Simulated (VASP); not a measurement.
# TaAs (P-6m2) in VASP: single point with PBE

Aim: the single point of TaAs with PBE.

Everything below comes from runs of VASP 6.6.1. Logs are shortened: lines on timing, memory, paths and dates and some standing lists are left out, and cuts for length are marked.

## (1) The cell of the first run

The structure is hexagonal, space group P-6m2 (No. 187). Conventional cell: a = 3.580 Å, b = 3.580 Å, c = 3.265 Å, α = 90.00°, β = 90.00°, γ = 120.00°. Within 3.6 Å of Ta (site symmetry -6m2) lie 6 As at 2.63 Å and 8 Ta at 3.27 to 3.58 Å. As (site symmetry -6m2) has 6 Ta at 2.63 Å and 8 As at 3.27 to 3.58 Å within 3.6 Å.

## (2) Single point, PBE (P replaced by As, lengths x 1.026, strained)

Input file INCAR:

```
SYSTEM = TaAs
PREC     = Accurate       ! precision mode
ENCUT    = 500            ! plane-wave cutoff, eV
EDIFF    = 1E-6           ! SCF threshold, eV
ISMEAR   = 0              ! smearing method
SIGMA    = 0.1            ! smearing width, eV
LREAL    = .False.        ! projectors in reciprocal space
LASPH    = .True.         ! aspherical terms in the spheres
NELM     = 120            ! most SCF steps
ALGO     = Normal         ! electronic algorithm
ISIF     = 2              ! what is computed and relaxed
LWAVE    = .False.        ! write WAVECAR
LCHARG   = .False.        ! write CHGCAR
GGA      = PE             ! functional
NBANDS   = 15             ! bands
GGA_COMPAT= .False.
```

Input file KPOINTS:

```
regular mesh
0
Gamma
  15 15 14
  0 0 0
```

Input file POSCAR:

```
TaAs
1.0
    3.5801385929      0.0000000000      0.0000000000
   -1.7900692964      3.1004909705      0.0000000000
    0.0000000000      0.0000000000      3.2653695618
Ta As
1 1
Direct
    0.6666666700      0.3333333300      0.0000000000
    0.0000000000      0.0000000000      0.5000000000
```

Potentials or basis: VASP PAW PBE potentials, release 64 (Ta_pv, As).

On the command line:

```
$ cat potpaw_PBE.64/Ta_pv/POTCAR potpaw_PBE.64/As/POTCAR > POTCAR
$ mpirun -np 1 vasp_std > vasp.out
```

OUTCAR:

```text
SYSTEM = TaAs
   PREC = Accurate
   ENCUT = 500
   EDIFF = 1E-6
   ISMEAR = 0
   LREAL = .False.
   LASPH = .True.
   NELM = 120
   ISIF = 2
   GGA = PE

 ion  position               nearest neighbor table
   1  0.667  0.333  0.000-   2 2.63   2 2.63   2 2.63   2 2.63   2 2.63   2 2.63
   2  0.000  0.000  0.500-   1 2.63   1 2.63   1 2.63   1 2.63   1 2.63   1 2.63

  LATTYP: Found a hexagonal cell.
 ALAT       =     3.5801385929
 C/A-ratio  =     0.9120790933

  Lattice vectors:

 A1 = (   3.5801385929,   0.0000000000,   0.0000000000)
 A2 = (  -1.7900692964,   3.1004909705,   0.0000000000)
 A3 = (   0.0000000000,   0.0000000000,   3.2653695618)

Analysis of symmetry for initial positions (statically):
=====================================================================
 Subroutine PRICEL returns:
 Original cell was already a primitive cell.

 Routine SETGRP: Setting up the symmetry group for a
 hexagonal supercell.

 Subroutine GETGRP returns: Found 12 space group operations
 (whereof 12 operations were pure point group operations)
 out of a pool of 24 trial point group operations.

The static configuration has the point symmetry D_3h.

Analysis of symmetry for dynamics (positions and initial velocities):
=====================================================================
 Subroutine PRICEL returns:
 Original cell was already a primitive cell.

 Routine SETGRP: Setting up the symmetry group for a
 hexagonal supercell.

 Subroutine GETGRP returns: Found 12 space group operations
 (whereof 12 operations were pure point group operations)
 out of a pool of 24 trial point group operations.

The dynamic configuration has the point symmetry D_3h.

 Subroutine INISYM returns: Found 12 space group operations
 (whereof 12 operations are pure point group operations),
 and found     1 'primitive' translations

----------------------------------------------------------------------------------------

                                     Primitive cell

  volume of cell :      36.2462

  direct lattice vectors                    reciprocal lattice vectors
     3.580138593  0.000000000  0.000000000     0.279318796  0.161264782  0.000000000
    -1.790069296  3.100490971  0.000000000     0.000000000  0.322529564  0.000000000
     0.000000000  0.000000000  3.265369562     0.000000000  0.000000000  0.306244050

  length of vectors
     3.580138593  3.580138593  3.265369562     0.322529564  0.322529564  0.306244050

  position of ions in fractional coordinates (direct lattice)
     0.666666670  0.333333330  0.000000000
     0.000000000  0.000000000  0.500000000

  ion indices of the primitive-cell ions
   primitive index   ion index
                 1           1
                 2           2

----------------------------------------------------------------------------------------

 KPOINTS: regular mesh

Automatic generation of k-mesh.
 Grid dimensions read from file:
 generate k-points for:   15   15   14

 Generating k-lattice:

  Cartesian coordinates                     Fractional coordinates (reciprocal lattice)
     0.018621253  0.010750985  0.000000000     0.066666667  0.000000000  0.000000000
     0.000000000  0.021501971  0.000000000     0.000000000  0.066666667  0.000000000
     0.000000000  0.000000000  0.021874575     0.000000000  0.000000000  0.071428571

  Length of vectors
     0.021501971  0.021501971  0.021874575

  Shift w.r.t. Gamma in fractional coordinates (k-lattice)
     0.000000000  0.000000000  0.000000000

 Subroutine IBZKPT returns following result:
 ===========================================

 Found    216 irreducible k-points:

 Following reciprocal coordinates:
            Coordinates               Weight
  0.000000  0.000000  0.000000      1.000000
  0.066667  0.000000  0.000000      6.000000
  0.133333  0.000000  0.000000      6.000000
  0.200000  0.000000  0.000000      6.000000
  0.266667  0.000000  0.000000      6.000000
  0.333333  0.000000  0.000000      6.000000
[... 16 lines left out ...]
  0.333333  0.200000  0.000000     12.000000
  0.400000  0.200000  0.000000      6.000000
 [... further k-points ...]
   k-points           NKPTS =    216   k-points in BZ     NKDIM =    216   number of bands    NBANDS=     15
   number of dos      NEDOS =    301   number of ions     NIONS =      2
   total plane-waves  NPLWV =  18816
   dimension x,y,z NGX =    28 NGY =   28 NGZ =   24
   dimension x,y,z NGXF=    56 NGYF=   56 NGZF=   48
   ions per type =               1   1
   NGX,Y,Z   is equivalent  to a cutoff of  13.00, 13.00, 12.22 a.u.
   NGXF,Y,Z  is equivalent  to a cutoff of  26.00, 26.00, 24.44 a.u.
 SYSTEM =  TaAs
   PREC   = accura    normal or accurate (medium, high low for compatibility)
   ISTART =      0    job   : 0-new  1-cont  2-samecut
   ICHARG =      2    charge: 1-file 2-atom 10-const
   ISPIN  =      1    spin polarized calculation?
   LNONCOLLINEAR =      F non collinear calculations
   LSORBIT =      F    spin-orbit coupling
   LASPH  =      T    aspherical Exc in radial PAW
   ENCUT  =  500.0 eV  36.75 Ry    6.06 a.u.   6.53  6.53  5.95*2*pi/ulx,y,z
   NELM   =    120;   NELMIN=  2; NELMDL= -5     # of ELM steps
   EDIFF  = 0.1E-05   stopping-criterion for ELM
   LREAL  =      F    real-space projection
   EDIFFG = 0.1E-04   stopping-criterion for IOM
   NSW    =      0    number of steps for IOM
   IBRION =     -1    ionic relax: 0-MD 1-quasi-New 2-CG
   NFREE  =      0    steps in history (QN), initial steepest desc. (CG)
   ISIF   =      2    stress and relaxation
   ISYM   =      2    0-nonsym 1-usesym 2-fastsym
   POTIM  = 0.5000    time-step for ionic-motion
   TEBEG  =    0.0;   TEEND  =   0.0 temperature during run
   PSTRESS=    0.0 pullay stress
   NELECT =      16.0000    total number of electrons
   NUPDOWN=      -1.0000    fix difference up-down
   EMIN   =  10.00;   EMAX   =-10.00  energy-range for DOS
   EFERMI =   0.00;   METHOD = LEGACY
   ISMEAR =     0;   SIGMA  =   0.10  broadening in eV -4-tet -1-fermi 0-gaus
   EFERMI_NEDOS =   21; number of points for ismear=-14 and -15
   IALGO  =     38    algorithm
   IMIX   =      4    mixing-type and parameters
     AMIX     =   0.40;   BMIX     =  1.00
     AMIX_MAG =   1.60;   BMIX_MAG =  1.00
  volume/ion in A,a.u.               =      18.12       122.30
  Fermi-wavevector in a.u.,A,eV,Ry     =   1.246505  2.355552 21.140380  1.553774
  Thomas-Fermi vector in A             =   2.380679
   LORBIT       =      0    0 simple, 1 ext, 2 COOP (PROOUT), +10 PAW based schemes
   GGA     = PE    functional components
   LHFCALC =     F    Hartree Fock is set to
   AEXX    =    0.0000 exact exchange contribution
   IVDW    =     0    specifies the selected vdW correction
   LEPSILON=     F    determine dielectric tensor
   LRPA    =     F    only Hartree local field effects (RPA)
 non-spin polarized calculation
 Gauss-broadening in eV      SIGMA  =   0.10
  energy-cutoff  :      500.00
  volume of cell :       36.25
 maximum number of plane-waves:       947
 NGX is ok and might be reduce to    28
   NGX = 13   NGY = 13   NGZ = 11

 number of electron      16.0000001 magnetization

 Free energy of the ion-electron system (eV)
  ---------------------------------------------------
  ext. energy  EPLUGINS =         0.00000000
  ---------------------------------------------------
  free energy    TOTEN  =       -17.41704511 eV

  energy without entropy =      -17.41474158  energy(sigma->0) =      -17.41589335

 E-fermi :   6.3069     XC(G=0): -11.6814

 val. band max:        6.3041669292   @ k =   0.0000   0.0000   0.2857
 cond. band min:       6.3277401619   @ k =   0.0667   0.0000   0.2857
 fundamental gap:      0.0235732327
 Fermi energy:         6.3069163903

 k-point     1 :       0.0000    0.0000    0.0000
  band No.  band energies     occupation
      1     -28.3663      2.00000
      2     -28.3663      2.00000
      3     -28.3182      2.00000
      4      -7.1770      2.00000
      5       3.6579      2.00000
      6       3.6579      2.00000
      7       3.8180      2.00000
      8       6.7967      0.00000
      9       8.2635      0.00000
     10       8.2635      0.00000
     11       9.7757      0.00000
     12      10.8830      0.00000
     13      10.8830      0.00000
     14      14.8270      0.00000
     15      15.8868      0.00000

 k-point     2 :       0.0667    0.0000    0.0000
  band No.  band energies     occupation
      1     -28.3727      2.00000
      2     -28.3679      2.00000
      3     -28.3173      2.00000
      4      -7.1119      2.00000
      5       3.3489      2.00000
      6       3.7081      2.00000
      7       3.9600      2.00000
      8       6.4985      0.00673
      9       8.2423      0.00000
     10       8.6272      0.00000
     11       9.8511      0.00000
     12      10.7525      0.00000
     13      10.7944      0.00000
     14      14.7857      0.00000
     15      16.1227      0.00000

 k-point     3 :       0.1333    0.0000    0.0000
  band No.  band energies     occupation
      1     -28.3907      2.00000
      2     -28.3721      2.00000
      3     -28.3149      2.00000
      4      -6.9215      2.00000
      5       2.7688      2.00000
      6       3.8534      2.00000
      7       4.1194      2.00000
      8       5.9701      2.00000
      9       8.1833      0.00000
     10       9.3421      0.00000
     11       9.5076      0.00000
     12      10.4273      0.00000
     13      11.1965      0.00000
     14      14.7856      0.00000
     15      16.7591      0.00000

 k-point     4 :       0.2000    0.0000    0.0000
  band No.  band energies     occupation
      1     -28.4170      2.00000
      2     -28.3784      2.00000
      3     -28.3114      2.00000
      4      -6.6210      2.00000
      5       2.0669      2.00000
      6       4.0769      2.00000
      7       4.2663      2.00000
      8       5.4631      2.00000
      9       8.0987      0.00000
     10       8.9033      0.00000
     11      10.0266      0.00000
     12      10.1235      0.00000
     13      11.9732      0.00000
     14      15.0075      0.00000
     15      17.3262      0.00000
[... 307 lines left out ...]
 k-point    22 :       0.2667    0.2000    0.0000
  band No.  band energies     occupation
      1     -28.4836      2.00000
      2     -28.4193      2.00000
      3     -28.2997      2.00000
      4      -5.3631      2.00000
      5       0.4171      2.00000
      6       3.0255      2.00000
      7       4.5514      2.00000
      8       5.6585      2.00000
      9       7.4147      0.00000
     10       7.9595      0.00000
     11       9.1327      0.00000
     12      12.6298      0.00000
     13      13.6413      0.00000
     14      16.5046      0.00000
     15      17.1119      0.00000

 k-point    23 :       0.3333    0.2000    0.0000
  band No.  band energies     occupation
      1     -28.4923      2.00000
      2     -28.4283      2.00000
      3     -28.2978      2.00000
      4      -5.0892      2.00000
      5       0.1552      2.00000
      6       2.7327      2.00000
      7       4.4540      2.00000
      8       6.0144      1.99996
      9       7.2830      0.00000
     10       7.9141      0.00000
     11       8.8937      0.00000
     12      13.0615      0.00000
     13      13.8609      0.00000
     14      16.0955      0.00000
     15      17.8258      0.00000

 k-point    24 :       0.4000    0.2000    0.0000
  band No.  band energies     occupation
      1     -28.4953      2.00000
      2     -28.4315      2.00000
      3     -28.2971      2.00000
      4      -4.9844      2.00000
      5       0.0576      2.00000
      6       2.6260      2.00000
      7       4.4217      2.00000
      8       6.1574      1.96550
      9       7.2363      0.00000
     10       7.9339      0.00000
     11       8.7502      0.00000
     12      13.2139      0.00000
     13      14.0215      0.00000
     14      15.8379      0.00000
     15      17.9864      0.00000

 [... further k-points ...]

------------------------ aborting loop because EDIFF is reached ----------------------------------------

  FORCE on cell =-STRESS in cart. coord.  units (eV):
  Direction    XX          YY          ZZ          XY          YZ          ZX
  --------------------------------------------------------------------------------------
  -------------------------------------------------------------------------------------
  Total       -1.3693739     -1.3693739      2.2504875     -0.0000000     -0.0000000      0.0000000
  in kB      -60.5299049    -60.5299049     99.4774270     -0.0000000     -0.0000000      0.0000000
  external PRESSURE =      -7.1941276 kB  Pullay stress =       0.0000000 kB

 VOLUME and BASIS-vectors are now :
 -----------------------------------------------------------------------------
  energy-cutoff  :      500.00
  volume of cell :       36.25
      direct lattice vectors                 reciprocal lattice vectors
     3.580138593  0.000000000  0.000000000     0.279318796  0.161264782  0.000000000
    -1.790069296  3.100490971  0.000000000     0.000000000  0.322529564  0.000000000
     0.000000000  0.000000000  3.265369562     0.000000000  0.000000000  0.306244050

 POSITION                                       TOTAL-FORCE (eV/Angst)
 -----------------------------------------------------------------------------------
      1.79007      1.03350      0.00000         0.000000     -0.000000      0.000000
      0.00000      0.00000      1.63268        -0.000000      0.000000      0.000000
 -----------------------------------------------------------------------------------
    total drift:                               -0.000006      0.000003     -0.000000

  FREE ENERGIE OF THE ION-ELECTRON SYSTEM (eV)
  ---------------------------------------------------
  free  energy   TOTEN  =       -17.4170451137 eV

  energy  without entropy=      -17.4147415807  energy(sigma->0) =      -17.41589335
```

Wall time 2.4 min (1 thread of Intel Xeon 8259CL, shared host); peak memory 0.24 GiB.

What came out:

```
Free energy            : -17.4170 eV
Pressure               : -0.7 GPa
Band gap on the k mesh : zero (bands 8 and 9 overlap by 0.93 eV)
```

Levels at points of the mesh, in eV from the Fermi level:
```
           k point  band 6  band 7  band 8  band 9  band 10  band 11
(0.00, 0.00, 0.00)   -2.65   -2.49    0.49    1.96     1.96     3.47
(0.00, 0.00, 0.50)   -1.87   -1.87   -0.20   -0.20     3.40     3.40
```

Caveat: the cell differs from its parent crystal (P replaced by As, lengths x 1.026, strained); the stress differs along the axes, from -6 to 10 GPa; spin-orbit coupling is left out, which moves the levels of the heavy elements.

The gap in the log of VASP goes by the Fermi energy; the results here count the filled bands.